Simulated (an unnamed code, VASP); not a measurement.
# TaN in VASP and in the unnamed code

File INCAR:

```
SYSTEM = TaN
PREC     = Accurate       ! precision mode
ENCUT    = 520            ! plane-wave cutoff, eV
EDIFF    = 1E-7           ! SCF threshold, eV
ISMEAR   = 0              ! smearing method
SIGMA    = 0.15           ! smearing width, eV
LREAL    = .FALSE.        ! projectors in reciprocal space
LASPH    = .TRUE.         ! aspherical terms in the spheres
NELM     = 80             ! most SCF steps
ALGO     = Normal         ! electronic algorithm
ISIF     = 2              ! what is computed and relaxed
LWAVE    = .FALSE.        ! write WAVECAR
LCHARG   = .TRUE.         ! write CHGCAR
GGA      = PE             ! functional
LELF     = .TRUE.         ! ELF
LVHAR    = .TRUE.       
NBANDS   = 15             ! bands
```

KPOINTS

```
Automatic mesh
0
G
  18 18 18
  0 0 0
```

POSCAR

```
TaN
1.0
    0.0000000000      2.2596716781      2.1049934145
    2.2596716781      0.0000000000      2.1049934145
    2.2596716781      2.2596716781      0.0000000000
Ta N
1 1
Direct
    0.5000000000      0.5000000000      0.5000000000
    0.0000000000      0.0000000000      0.0000000000
```

Input for the unnamed code:

```yaml
crystal:
  lattice:
    - [0.0, 2.2596716781, 2.1049934145]
    - [2.2596716781, 0.0, 2.1049934145]
    - [2.2596716781, 2.2596716781, 0.0]
  atoms:
    - { symbol: Ta, position: [0.5, 0.5, 0.5] }
    - { symbol: "N", position: [0.0, 0.0, 0.0] }
basis:
  ecutwfc: 520.0
kpoints:
  mp_grid: { grid: [18, 18, 18] }
hamiltonian:
  xc: pbe
  pseudopotentials: { kind: paw, paw: { folder: soft_1 } }
scf:
  occupations: { method: gaussian, width: 0.15 }
output:
  forces: true
  stress: true
  eigenvalues: true
```

Change from the starting cell: mode 4 frozen in at +0.000 Å, strain +e along z and -e/2 along x and y -0.0467.

Alike in both runs: task single point; functional PBE; k mesh 18 × 18 × 18; occupations gaussian, width 0.15 eV; no spin polarisation.

```csv
,VASP,unnamed code
version,VASP 6.6.1,unnamed code
potentials or method,"VASP PAW PBE potentials, release 64 (Ta_pv, N)","scalar-relativistic, plane waves, PAW"
plane-wave cutoff (eV),520,520
valence electrons in the cell,16,18
```

|  | VASP | unnamed code | unnamed code less VASP |
| --- | --- | --- | --- |
| gap on the k mesh at the Fermi level (eV) | none | none | - |
| pressure (GPa) | 5.9 | 4.8 | -1.05 |
| traceless stress, the component that is largest in VASP (GPa) | 29.97 | 29.69 | -0.285 |

A gap of «none» marks a metal or a gap that the smearing closes. VASP's potentials hold 16 valence electrons a cell and the unnamed code's 18, so a difference there can come from the potentials and not from the codes.

Spin-orbit coupling is off throughout.

Time and hardware:

|  | VASP | unnamed code |
| --- | --- | --- |
| wall time | not given | 12 s |
| run on | 1 core | 1 thread |
| processor | Intel Xeon 8259CL | Intel Xeon Platinum 8259CL (Skylake/Cascade Lake) |
| launch command | `mpirun -np 1 vasp_std > vasp.out` | `dft run input.yaml --threads 1 --pin off --max-ram 2048MiB --backend cpu --events-out ev --progress --plain --runs-dir out` |

Each run was timed once on a shared host, so it is rough. A time includes anything else that the run computed. The unnamed code was a development build.
